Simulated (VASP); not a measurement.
# Ge3N (Pm-3n) in VASP: relaxation of cell and atoms with PBE

Aim: the relaxation of cell and atoms of Ge3N with PBE.

All numbers are computed with VASP 6.6.1; they aren't measurements. Logs are shortened: lines on timing, memory, paths and dates and some standing lists are left out, and cuts for length are marked.

## Step 1: The cell of the first run

It takes space group Pm-3n (No. 223, cubic). The conventional cell has a = 5.089 Å, b = 5.089 Å, c = 5.089 Å, α = 90.00°, β = 90.00°, γ = 90.00°. Within 3.4 Å of Ge (site symmetry -4m2) lie 10 Ge at 2.54 to 3.12 Å and 4 N at 2.84 Å. N (site symmetry m-3) has 12 Ge at 2.84 Å within 3.7 Å.

## Step 2: Relaxation of cell and atoms, PBE

INCAR

```
PREC     = Accurate       # precision mode
ENCUT    = 600            # plane-wave cutoff, eV
EDIFF    = 1E-7           # SCF threshold, eV
ISMEAR   = 0              # smearing method
SIGMA    = 0.1            # smearing width, eV
LREAL    = False          # projectors in reciprocal space
LASPH    = True           # aspherical terms in the spheres
NELM     = 120            # most SCF steps
ALGO     = Normal         # electronic algorithm
ISIF     = 3              # what is computed and relaxed
LWAVE    = False          # write WAVECAR
LCHARG   = False          # write CHGCAR
GGA      = PE             # functional
IBRION   = 2              # ionic algorithm
NSW      = 100            # ionic steps
EDIFFG   = -0.01          # ionic threshold
GGA_COMPAT= False        
NELMIN   = 4
```

KPOINTS

```
regular mesh
0
Gamma
  8 8 8
```

POSCAR

```
Ge3N
1.0
    5.0885010902      0.0000000000      0.0000000000
    0.0000000000      5.0885010902      0.0000000000
    0.0000000000      0.0000000000      5.0885010902
Ge N
6 2
Direct
    0.0000000000      0.5000000000      0.2500000000
    0.0000000000      0.5000000000      0.7500000000
    0.2500000000      0.0000000000      0.5000000000
    0.7500000000      0.0000000000      0.5000000000
    0.5000000000      0.7500000000      0.0000000000
    0.5000000000      0.2500000000      0.0000000000
    0.0000000000      0.0000000000      0.0000000000
    0.5000000000      0.5000000000      0.5000000000
```

Potentials or basis: VASP PAW PBE potentials, release 64 (Ge_d, N).

On the command line:

```console
$ cat potpaw_PBE.64/Ge_d/POTCAR potpaw_PBE.64/N/POTCAR > POTCAR
$ mpirun -np 1 vasp_std > vasp.out
```

OUTCAR:

```text
PREC = Accurate
   ENCUT = 600
   EDIFF = 1E-7
   ISMEAR = 0
   LREAL = False
   LASPH = True
   NELM = 120
   ISIF = 3
   GGA = PE
   IBRION = 2
   NSW = 100
   EDIFFG = -0.01
   NELMIN = 4

 ion  position               nearest neighbor table
   1  0.000  0.500  0.250-   2 2.54   2 2.54
   2  0.000  0.500  0.750-   1 2.54   1 2.54
   3  0.250  0.000  0.500-   4 2.54   4 2.54
   4  0.750  0.000  0.500-   3 2.54   3 2.54
   5  0.500  0.750  0.000-   6 2.54   6 2.54
   6  0.500  0.250  0.000-   5 2.54   5 2.54
   7  0.000  0.000  0.000-
   8  0.500  0.500  0.500-

  LATTYP: Found a simple cubic cell.
 ALAT       =     5.0885010902

  Lattice vectors:

 A1 = (   5.0885010902,   0.0000000000,   0.0000000000)
 A2 = (   0.0000000000,   5.0885010902,   0.0000000000)
 A3 = (   0.0000000000,   0.0000000000,   5.0885010902)

Analysis of symmetry for initial positions (statically):
=====================================================================
 Subroutine PRICEL returns:
 Original cell was already a primitive cell.

 Routine SETGRP: Setting up the symmetry group for a
 simple cubic supercell.

 Subroutine GETGRP returns: Found 48 space group operations
 (whereof 24 operations were pure point group operations)
 out of a pool of 48 trial point group operations.

The static configuration has the point symmetry T_h .
 The point group associated with its full space group is O_h .

Analysis of symmetry for dynamics (positions and initial velocities):
=====================================================================
 Subroutine PRICEL returns:
 Original cell was already a primitive cell.

 Routine SETGRP: Setting up the symmetry group for a
 simple cubic supercell.

 Subroutine GETGRP returns: Found 48 space group operations
 (whereof 24 operations were pure point group operations)
 out of a pool of 48 trial point group operations.

The dynamic configuration has the point symmetry T_h .
 The point group associated with its full space group is O_h .

 Subroutine INISYM returns: Found 48 space group operations
 (whereof 24 operations are pure point group operations),
 and found     1 'primitive' translations

----------------------------------------------------------------------------------------

                                     Primitive cell

  volume of cell :     131.7558

  direct lattice vectors                    reciprocal lattice vectors
     5.088501090  0.000000000  0.000000000     0.196521526  0.000000000  0.000000000
     0.000000000  5.088501090  0.000000000     0.000000000  0.196521526  0.000000000
     0.000000000  0.000000000  5.088501090     0.000000000  0.000000000  0.196521526

  length of vectors
     5.088501090  5.088501090  5.088501090     0.196521526  0.196521526  0.196521526

  position of ions in fractional coordinates (direct lattice)
     0.000000000  0.500000000  0.250000000
     0.000000000  0.500000000  0.750000000
     0.250000000  0.000000000  0.500000000
     0.750000000  0.000000000  0.500000000
     0.500000000  0.750000000  0.000000000
     0.500000000  0.250000000  0.000000000
     0.000000000  0.000000000  0.000000000
     0.500000000  0.500000000  0.500000000

  ion indices of the primitive-cell ions
   primitive index   ion index
                 1           1
                 2           2
                 3           3
                 4           4
                 5           5
                 6           6
                 7           7
                 8           8

----------------------------------------------------------------------------------------

 KPOINTS: regular mesh

Automatic generation of k-mesh.
 Grid dimensions read from file:
 generate k-points for:    8    8    8

 Generating k-lattice:

  Cartesian coordinates                     Fractional coordinates (reciprocal lattice)
     0.024565191  0.000000000  0.000000000     0.125000000  0.000000000  0.000000000
     0.000000000  0.024565191  0.000000000     0.000000000  0.125000000  0.000000000
     0.000000000  0.000000000  0.024565191     0.000000000  0.000000000  0.125000000

  Length of vectors
     0.024565191  0.024565191  0.024565191

  Shift w.r.t. Gamma in fractional coordinates (k-lattice)
     0.000000000  0.000000000  0.000000000

 Subroutine IBZKPT returns following result:
 ===========================================

 Found     35 irreducible k-points:

 Following reciprocal coordinates:
            Coordinates               Weight
  0.000000  0.000000  0.000000      1.000000
  0.125000  0.000000  0.000000      6.000000
  0.250000  0.000000  0.000000      6.000000
  0.375000  0.000000  0.000000      6.000000
  0.500000  0.000000  0.000000      3.000000
  0.125000  0.125000  0.000000     12.000000
[... 16 lines left out ...]
  0.375000  0.375000  0.125000     24.000000
  0.500000  0.375000  0.125000     24.000000
 [... further k-points ...]
   k-points           NKPTS =     35   k-points in BZ     NKDIM =     35   number of bands    NBANDS=     56
   number of dos      NEDOS =    301   number of ions     NIONS =      8
   total plane-waves  NPLWV =  74088
   dimension x,y,z NGX =    42 NGY =   42 NGZ =   42
   dimension x,y,z NGXF=    84 NGYF=   84 NGZF=   84
   ions per type =               6   2
   NGX,Y,Z   is equivalent  to a cutoff of  13.72, 13.72, 13.72 a.u.
   NGXF,Y,Z  is equivalent  to a cutoff of  27.44, 27.44, 27.44 a.u.
 SYSTEM =  unknown system
   PREC   = accura    normal or accurate (medium, high low for compatibility)
   ISTART =      0    job   : 0-new  1-cont  2-samecut
   ICHARG =      2    charge: 1-file 2-atom 10-const
   ISPIN  =      1    spin polarized calculation?
   LNONCOLLINEAR =      F non collinear calculations
   LSORBIT =      F    spin-orbit coupling
   LASPH  =      T    aspherical Exc in radial PAW
   ENCUT  =  600.0 eV  44.10 Ry    6.64 a.u.  10.16 10.16 10.16*2*pi/ulx,y,z
   NELM   =    120;   NELMIN=  4; NELMDL= -5     # of ELM steps
   EDIFF  = 0.1E-06   stopping-criterion for ELM
   LREAL  =      F    real-space projection
   EDIFFG = -.1E-01   stopping-criterion for IOM
   NSW    =    100    number of steps for IOM
   IBRION =      2    ionic relax: 0-MD 1-quasi-New 2-CG
   NFREE  =      1    steps in history (QN), initial steepest desc. (CG)
   ISIF   =      3    stress and relaxation
   ISYM   =      2    0-nonsym 1-usesym 2-fastsym
   POTIM  = 0.5000    time-step for ionic-motion
   TEBEG  =    0.0;   TEEND  =   0.0 temperature during run
   PSTRESS=    0.0 pullay stress
   NELECT =      94.0000    total number of electrons
   NUPDOWN=      -1.0000    fix difference up-down
   EMIN   =  10.00;   EMAX   =-10.00  energy-range for DOS
   EFERMI =   0.00;   METHOD = LEGACY
   ISMEAR =     0;   SIGMA  =   0.10  broadening in eV -4-tet -1-fermi 0-gaus
   EFERMI_NEDOS =   21; number of points for ismear=-14 and -15
   IALGO  =     38    algorithm
   IMIX   =      4    mixing-type and parameters
     AMIX     =   0.40;   BMIX     =  1.00
     AMIX_MAG =   1.60;   BMIX_MAG =  1.00
  volume/ion in A,a.u.               =      16.47       111.14
  Fermi-wavevector in a.u.,A,eV,Ry     =   1.462831  2.764350 29.114772  2.139875
  Thomas-Fermi vector in A             =   2.578998
   LORBIT       =      0    0 simple, 1 ext, 2 COOP (PROOUT), +10 PAW based schemes
   GGA     = PE    functional components
   LHFCALC =     F    Hartree Fock is set to
   AEXX    =    0.0000 exact exchange contribution
   IVDW    =     0    specifies the selected vdW correction
   LEPSILON=     F    determine dielectric tensor
   LRPA    =     F    only Hartree local field effects (RPA)
 conjugate gradient relaxation of ions
 non-spin polarized calculation
 Gauss-broadening in eV      SIGMA  =   0.10
  energy-cutoff  :      600.00
  volume of cell :      131.76
 maximum number of plane-waves:      4436
 NGX is ok and might be reduce to    42

--------------------------------------- Ionic step        1  -------------------------------------------

 number of electron      94.0000112 magnetization

 Free energy of the ion-electron system (eV)
  ---------------------------------------------------
  ext. energy  EPLUGINS =         0.00000000
  ---------------------------------------------------
  free energy    TOTEN  =       -34.43721993 eV

  energy without entropy =      -34.41825964  energy(sigma->0) =      -34.42773979

------------------------ aborting loop because EDIFF is reached ----------------------------------------

  FORCE on cell =-STRESS in cart. coord.  units (eV):
  Direction    XX          YY          ZZ          XY          YZ          ZX
  --------------------------------------------------------------------------------------
  -------------------------------------------------------------------------------------
  Total       -0.8837314     -0.8837314     -0.8837314     -0.0000000     -0.0000000      0.0000000
  in kB      -10.7463564    -10.7463564    -10.7463564     -0.0000000     -0.0000000      0.0000000
  external PRESSURE =     -10.7463564 kB  Pullay stress =       0.0000000 kB
[... 69 lines left out ...]
  energy  without entropy=      -34.4241489443  energy(sigma->0) =      -34.43380742

--------------------------------------- Ionic step        3  -------------------------------------------

 number of electron      94.0000070 magnetization

 Free energy of the ion-electron system (eV)
  ---------------------------------------------------
  ext. energy  EPLUGINS =         0.00000000
  ---------------------------------------------------
  free energy    TOTEN  =       -34.44355990 eV

  energy without entropy =      -34.42428170  energy(sigma->0) =      -34.43392080

 E-fermi :   6.2899     XC(G=0): -11.3469

 val. band max:        6.2829568627   @ k =   0.3750   0.1250   0.0000
 cond. band min:       6.2997693251   @ k =   0.3750   0.2500   0.2500
 fundamental gap:      0.0168124624
 Fermi energy:         6.2899114657

 k-point     1 :       0.0000    0.0000    0.0000
  band No.  band energies     occupation
      1     -18.7462      2.00000
      2     -18.7377      2.00000
      3     -18.7377      2.00000
      4     -18.6392      2.00000
      5     -18.6392      2.00000
      6     -18.6392      2.00000
[... 1405 lines left out ...]
     55       9.7360      0.00000
     56       9.7604      0.00000

 [... further k-points ...]

------------------------ aborting loop because EDIFF is reached ----------------------------------------

  FORCE on cell =-STRESS in cart. coord.  units (eV):
  Direction    XX          YY          ZZ          XY          YZ          ZX
  --------------------------------------------------------------------------------------
  -------------------------------------------------------------------------------------
  Total        0.0176831      0.0176831      0.0176831      0.0000000     -0.0000000     -0.0000000
  in kB        0.2181522      0.2181522      0.2181522      0.0000000     -0.0000000     -0.0000000
  external PRESSURE =       0.2181522 kB  Pullay stress =       0.0000000 kB
[... 23 lines left out ...]
  FREE ENERGIE OF THE ION-ELECTRON SYSTEM (eV)
  ---------------------------------------------------
  free  energy   TOTEN  =       -34.4435598964 eV

  energy  without entropy=      -34.4242816974  energy(sigma->0) =      -34.43392080

 reached required accuracy - stopping structural energy minimisation
```

Wall time 23 min (1 thread of Intel Xeon 8259CL, shared host); peak memory 0.42 GiB.

What came out:

| Item | Value |
| --- | --- |
| Free energy | -34.4436 eV |
| Relaxed volume | 16.23 Å³/atom |
| Relaxed cell | a = 5.064 Å, b = 5.064 Å, c = 5.064 Å, α = 90.00°, β = 90.00°, γ = 90.00° |
| Space group after relaxing (to 0.1 Å) | Pm-3n (No. 223) |
| Energy gained by relaxing | 0.8 meV/atom |
| Ionic steps | 3 |
| Pressure after relaxing | 0.0 GPa |
| Band gap on the k mesh | zero (bands 47 and 48 overlap by 2.73 eV) |

The path:
```tsv
step	energy change (eV)	largest force (eV/Å)	pressure (GPa)	volume (Å³)
1	0.0000	0.0000	-1.07	131.76
2	-0.0062	0.0000	0.12	129.66
3	-0.0063	0.0000	0.02	129.87
```

Final structure:
```
Ge N
1.0
     5.06411    0.00000    0.00000
     0.00000    5.06411    0.00000
     0.00000    0.00000    5.06411
Ge N
6 2
Direct
  0.00000 0.50000 0.25000
  0.00000 0.50000 0.75000
  0.25000 0.00000 0.50000
  0.75000 0.00000 0.50000
  0.50000 0.75000 0.00000
  0.50000 0.25000 0.00000
  0.00000 0.00000 0.00000
  0.50000 0.50000 0.50000
```
